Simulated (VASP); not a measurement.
# V (R-3m) in VASP: further runs

V is run at these levels: PBE; tasks: electric field gradients.

Program: VASP 6.6.1. These are calculated values, not measurements. Logs are shortened: lines on timing, memory, paths and dates and some standing lists are left out, and cuts for length are marked.

### Step 1. The cell of the first run

The structure is trigonal, space group R-3m (No. 166). The conventional cell has a = 3.885 Å, b = 3.885 Å, c = 9.374 Å, α = 90.00°, β = 90.00°, γ = 120.00°. V (site symmetry 3m) has 4 V at 2.34 to 2.38 Å within 3.1 Å.

### Step 2. Electric field gradients, PBE, collinear spin, ferromagnetic start (equal xy, yz and zx shear strains of -1 %)

The input, INCAR:

```
SYSTEM = V
ALGO = Normal
EDIFF = 1E-8
ENCUT = 520
GGA = PE
ISIF = 2
ISMEAR = -1
ISPIN = 2
LASPH = .True.
LCHARG = .False.
LEFG = .True.
LMAXMIX = 4
LORBIT = 11
LREAL = .False.
LWAVE = .False.
MAGMOM = 1.5 1.5
NBANDS = 24
NELM = 150
PREC = Accurate
SIGMA = 0.08
```

The input, KPOINTS:

```
k-points
0
Gamma
  10 10 10
  0 0 0
```

The input, POSCAR:

```
V
1.0
   -0.0273347724      2.7198098573      2.7198098573
    2.7198098573     -0.0273347724      2.7198098573
    2.7198098573      2.7198098573     -0.0273347724
V
2
Direct
    0.0000000000      0.0000000000      0.0000000000
    0.2500000000      0.2500000000      0.2500000000
```

Potentials or basis: VASP PAW PBE potentials, release 64 (V_sv).

Launch:

```bash
> cat potpaw_PBE.64/V_sv/POTCAR > POTCAR
> mpirun -np 1 vasp_std > vasp.out
```

OUTCAR:

```text
SYSTEM = V
   EDIFF = 1E-8
   ENCUT = 520
   GGA = PE
   ISIF = 2
   ISMEAR = -1
   ISPIN = 2
   LASPH = .True.
   LORBIT = 11
   LREAL = .False.
   NELM = 150
   PREC = Accurate

 ion  position               nearest neighbor table
   1  0.000  0.000  0.000-   2 2.34   2 2.38   2 2.38   2 2.38
   2  0.250  0.250  0.250-   1 2.34   1 2.38   1 2.38   1 2.38

  LATTYP: Found a trigonal (rhomboedric) cell.
 ALAT       =     3.8464891147
 COS(alpha) =     0.4899250057

  Lattice vectors:

 A1 = (  -0.0273347724,   2.7198098573,   2.7198098573)
 A2 = (   2.7198098573,  -0.0273347724,   2.7198098573)
 A3 = (   2.7198098573,   2.7198098573,  -0.0273347724)

Analysis of symmetry for initial positions (statically):
=====================================================================
 Subroutine PRICEL returns:
 Original cell was already a primitive cell.

 Routine SETGRP: Setting up the symmetry group for a
 trigonal (rhombohedral) supercell.

 Subroutine GETGRP returns: Found 12 space group operations
 (whereof  6 operations were pure point group operations)
 out of a pool of 12 trial point group operations.

The static configuration has the point symmetry C_3v.
 The point group associated with its full space group is D_3d.

Analysis of symmetry for dynamics (positions and initial velocities):
=====================================================================
 Subroutine PRICEL returns:
 Original cell was already a primitive cell.

 Routine SETGRP: Setting up the symmetry group for a
 trigonal (rhombohedral) supercell.

 Subroutine GETGRP returns: Found 12 space group operations
 (whereof  6 operations were pure point group operations)
 out of a pool of 12 trial point group operations.

The dynamic configuration has the point symmetry C_3v.
 The point group associated with its full space group is D_3d.

Analysis of structural, dynamic, and magnetic symmetry:
=====================================================================
 Subroutine PRICEL returns:
 Original cell was already a primitive cell.

 Routine SETGRP: Setting up the symmetry group for a
 trigonal (rhombohedral) supercell.

 Subroutine GETGRP returns: Found 12 space group operations
 (whereof  6 operations were pure point group operations)
[... 809 lines left out ...]

 spin component 2

 k-point     1 :       0.0000    0.0000    0.0000
  band No.  band energies     occupation
      1     -57.7414      1.00000
      2     -57.2988      1.00000
      3     -31.7903      1.00000
      4     -31.7435      1.00000
      5     -31.7435      1.00000
      6     -31.1222      1.00000
[... 637 lines left out ...]
     23      16.0250      0.00000
     24      17.0661      0.00000

 [... further k-points ...]

------------------------ aborting loop because EDIFF is reached ----------------------------------------

  FORCE on cell =-STRESS in cart. coord.  units (eV):
  Direction    XX          YY          ZZ          XY          YZ          ZX
  --------------------------------------------------------------------------------------
  -------------------------------------------------------------------------------------
  Total        0.0687840      0.0687840      0.0687840     -0.0067331     -0.0067331     -0.0067331
  in kB        2.6980757      2.6980757      2.6980757     -0.2641071     -0.2641071     -0.2641071
  external PRESSURE =       2.6980757 kB  Pullay stress =       0.0000000 kB

 VOLUME and BASIS-vectors are now :
 -----------------------------------------------------------------------------
  energy-cutoff  :      520.00
  volume of cell :       40.85
      direct lattice vectors                 reciprocal lattice vectors
    -0.027334772  2.719809857  2.719809857    -0.181087935  0.182926391  0.182926391
     2.719809857 -0.027334772  2.719809857     0.182926391 -0.181087935  0.182926391
     2.719809857  2.719809857 -0.027334772     0.182926391  0.182926391 -0.181087935

 POSITION                                       TOTAL-FORCE (eV/Angst)
 -----------------------------------------------------------------------------------
      0.00000      0.00000      0.00000        -0.108682     -0.108682     -0.108682
      1.35307      1.35307      1.35307         0.108682      0.108682      0.108682
 -----------------------------------------------------------------------------------
    total drift:                                0.000000     -0.000000      0.000000

  FREE ENERGIE OF THE ION-ELECTRON SYSTEM (eV)
  ---------------------------------------------------
  free  energy   TOTEN  =       -13.4266878306 eV

  energy  without entropy=      -13.3636984112  energy(sigma->0) =      -13.39519312

 Electric field gradients (V/A^2)
---------------------------------------------------------------------
 ion       V_xx      V_yy      V_zz      V_xy      V_xz      V_yz
---------------------------------------------------------------------
   1       0.000    -0.000     0.000     0.502     0.502     0.502
   2       0.000    -0.000     0.000     0.502     0.502     0.502
---------------------------------------------------------------------

 Electric field gradients after diagonalization (V/A^2)
 (convention: |V_zz| > |V_xx| > |V_yy|)
----------------------------------------------------------------------
 ion       V_xx      V_yy      V_zz     asymmetry (V_yy - V_xx)/ V_zz
----------------------------------------------------------------------
   1      -0.502    -0.502     1.004       0.000
   2      -0.502    -0.502     1.004       0.000
----------------------------------------------------------------------

           NMR quadrupolar parameters

 Cq : quadrupolar parameter    Cq=e*Q*V_zz/h
 eta: asymmetry parameters     (V_yy - V_xx)/ V_zz
 Q  : nuclear electric quadrupole moment in mb (millibarn)
----------------------------------------------------------------------
 ion       Cq(MHz)       eta       Q (mb)
----------------------------------------------------------------------
   1       0.002       0.000       1.000
   2       0.002       0.000       1.000
----------------------------------------------------------------------

 total charge

# of ion       s       p       d       tot
------------------------------------------
    1        2.345   6.101   3.214  11.660
    2        2.345   6.101   3.214  11.660
--------------------------------------------------
tot          4.691  12.203   6.427  23.321

 magnetization (x)

# of ion       s       p       d       tot
------------------------------------------
    1        0.090   0.082   1.528   1.700
    2        0.090   0.082   1.528   1.700
--------------------------------------------------
tot          0.180   0.165   3.055   3.400
```

stdout:

```text
POSCAR found type information on POSCAR V
 POSCAR found :  1 types and       2 ions
 scaLAPACK will be used
 LDA part: xc-table for (Slater+PW92), standard interpolation
 POSCAR, INCAR and KPOINTS ok, starting setup
 FFT: planning ... GRIDC
 FFT: planning ... GRID_SOFT
 FFT: planning ... GRID
 WAVECAR not read
 entering main loop
ion   1

ion   2
```

Run time: 2.3 min. Hardware: 1 thread of Oxide Virtual Turin-like, shared host; peak memory 0.26 GiB.

Results:

* Free energy: -13.4267 eV
* Pressure: 0.3 GPa
* Largest force: 0.188 eV/Å
* Net moment: 3.75 μB per cell
* Site moments: V +1.70 μB
* Largest electric field gradient by atom: V +1.0 V/Å²
* Valence electrons inside the program's atomic spheres: V 11.66

Forces in eV/Å, atoms in the order of the input:
```
V   -0.109 -0.109 -0.109
V    0.109  0.109  0.109
```

Electric field gradients, principal values (V/Å²):
```tsv
atom	least	middle	greatest (by size)
1 V	-0.502	-0.502	1.004
2 V	-0.502	-0.502	1.004
```

Caveat: the cell differs from its parent crystal (equal xy, yz and zx shear strains of -1 %); without QUAD_EFG the Cq values of the log hold for a quadrupole moment of 1 mb, not for the nuclei.

### Step 3. Electric field gradients, PBE, collinear spin, ferromagnetic start (equal xy, yz and zx shear strains of -1 %)

The input, INCAR:

```
ALGO = Normal
EDIFF = 1E-8
ENCUT = 520
GGA = PE
ISIF = 2
ISMEAR = -1
ISPIN = 2
LASPH = True
LCHARG = False
LEFG = True
LMAXMIX = 4
LORBIT = 11
LREAL = False
LWAVE = False
MAGMOM = 1.5 1.5
NBANDS = 24
NELM = 150
PREC = Accurate
SIGMA = 0.08
```

The input, KPOINTS:

```
k-points
0
Gamma
  10 10 10
```

POSCAR is that of step 2.

Potentials or basis: VASP PAW PBE potentials, release 64 (V_sv).

Launch:

```bash
> cat potpaw_PBE.64/V_sv/POTCAR > POTCAR
> mpirun -np 1 vasp_std > vasp.out
```

OUTCAR:

```text
EDIFF = 1E-8
   ENCUT = 520
   GGA = PE
   ISIF = 2
   ISMEAR = -1
   ISPIN = 2
   LASPH = True
   LORBIT = 11
   LREAL = False
   NELM = 150
   PREC = Accurate

 ion  position               nearest neighbor table
   1  0.000  0.000  0.000-   2 2.34   2 2.38   2 2.38   2 2.38
   2  0.250  0.250  0.250-   1 2.34   1 2.38   1 2.38   1 2.38

  LATTYP: Found a trigonal (rhomboedric) cell.
 ALAT       =     3.8464891147
 COS(alpha) =     0.4899250057

  Lattice vectors:

 A1 = (  -0.0273347724,   2.7198098573,   2.7198098573)
 A2 = (   2.7198098573,  -0.0273347724,   2.7198098573)
 A3 = (   2.7198098573,   2.7198098573,  -0.0273347724)

Analysis of symmetry for initial positions (statically):
=====================================================================
 Subroutine PRICEL returns:
 Original cell was already a primitive cell.

 Routine SETGRP: Setting up the symmetry group for a
 trigonal (rhombohedral) supercell.

 Subroutine GETGRP returns: Found 12 space group operations
 (whereof  6 operations were pure point group operations)
 out of a pool of 12 trial point group operations.

The static configuration has the point symmetry C_3v.
 The point group associated with its full space group is D_3d.

Analysis of symmetry for dynamics (positions and initial velocities):
=====================================================================
 Subroutine PRICEL returns:
 Original cell was already a primitive cell.

 Routine SETGRP: Setting up the symmetry group for a
 trigonal (rhombohedral) supercell.

[... 1483 lines left out ...]
  --------------------------------------------------------------------------------------
  -------------------------------------------------------------------------------------
  Total        0.0687840      0.0687840      0.0687840     -0.0067331     -0.0067331     -0.0067331
  in kB        2.6980757      2.6980757      2.6980757     -0.2641071     -0.2641071     -0.2641071
  external PRESSURE =       2.6980757 kB  Pullay stress =       0.0000000 kB

 VOLUME and BASIS-vectors are now :
 -----------------------------------------------------------------------------
  energy-cutoff  :      520.00
  volume of cell :       40.85
      direct lattice vectors                 reciprocal lattice vectors
    -0.027334772  2.719809857  2.719809857    -0.181087935  0.182926391  0.182926391
     2.719809857 -0.027334772  2.719809857     0.182926391 -0.181087935  0.182926391
     2.719809857  2.719809857 -0.027334772     0.182926391  0.182926391 -0.181087935

 POSITION                                       TOTAL-FORCE (eV/Angst)
 -----------------------------------------------------------------------------------
      0.00000      0.00000      0.00000        -0.108682     -0.108682     -0.108682
      1.35307      1.35307      1.35307         0.108682      0.108682      0.108682
 -----------------------------------------------------------------------------------
    total drift:                                0.000000     -0.000000      0.000000

  FREE ENERGIE OF THE ION-ELECTRON SYSTEM (eV)
  ---------------------------------------------------
  free  energy   TOTEN  =       -13.4266878306 eV

  energy  without entropy=      -13.3636984112  energy(sigma->0) =      -13.39519312

 Electric field gradients (V/A^2)
---------------------------------------------------------------------
 ion       V_xx      V_yy      V_zz      V_xy      V_xz      V_yz
---------------------------------------------------------------------
   1       0.000    -0.000     0.000     0.502     0.502     0.502
   2       0.000    -0.000     0.000     0.502     0.502     0.502
---------------------------------------------------------------------

 Electric field gradients after diagonalization (V/A^2)
 (convention: |V_zz| > |V_xx| > |V_yy|)
----------------------------------------------------------------------
 ion       V_xx      V_yy      V_zz     asymmetry (V_yy - V_xx)/ V_zz
----------------------------------------------------------------------
   1      -0.502    -0.502     1.004       0.000
   2      -0.502    -0.502     1.004       0.000
----------------------------------------------------------------------

           NMR quadrupolar parameters

 Cq : quadrupolar parameter    Cq=e*Q*V_zz/h
 eta: asymmetry parameters     (V_yy - V_xx)/ V_zz
 Q  : nuclear electric quadrupole moment in mb (millibarn)
----------------------------------------------------------------------
 ion       Cq(MHz)       eta       Q (mb)
----------------------------------------------------------------------
   1       0.002       0.000       1.000
   2       0.002       0.000       1.000
----------------------------------------------------------------------

 total charge

# of ion       s       p       d       tot
------------------------------------------
    1        2.345   6.101   3.214  11.660
    2        2.345   6.101   3.214  11.660
--------------------------------------------------
tot          4.691  12.203   6.427  23.321

 magnetization (x)

# of ion       s       p       d       tot
------------------------------------------
    1        0.090   0.082   1.528   1.700
    2        0.090   0.082   1.528   1.700
--------------------------------------------------
tot          0.180   0.165   3.055   3.400
```

It took 3.1 min on 1 thread of Oxide Virtual Turin-like, shared host; peak memory 0.26 GiB.

What came out:

```
Free energy                                           : -13.4267 eV
Pressure                                              : 0.3 GPa
Largest force                                         : 0.188 eV/Å
Net moment                                            : 3.75 μB per cell
Site moments                                          : V +1.70 μB
Largest electric field gradient by atom               : V +1.0 V/Å²
Valence electrons inside the program's atomic spheres : V 11.66
```

Forces on the atoms (eV/Å):
```
V   -0.109 -0.109 -0.109
V    0.109  0.109  0.109
```

Electric field gradients, principal values (V/Å²):
```tsv
atom	least	middle	greatest (by size)
1 V	-0.502	-0.502	1.004
2 V	-0.502	-0.502	1.004
```

Caveat: the cell differs from its parent crystal (equal xy, yz and zx shear strains of -1 %); without QUAD_EFG the Cq values of the log hold for a quadrupole moment of 1 mb, not for the nuclei.
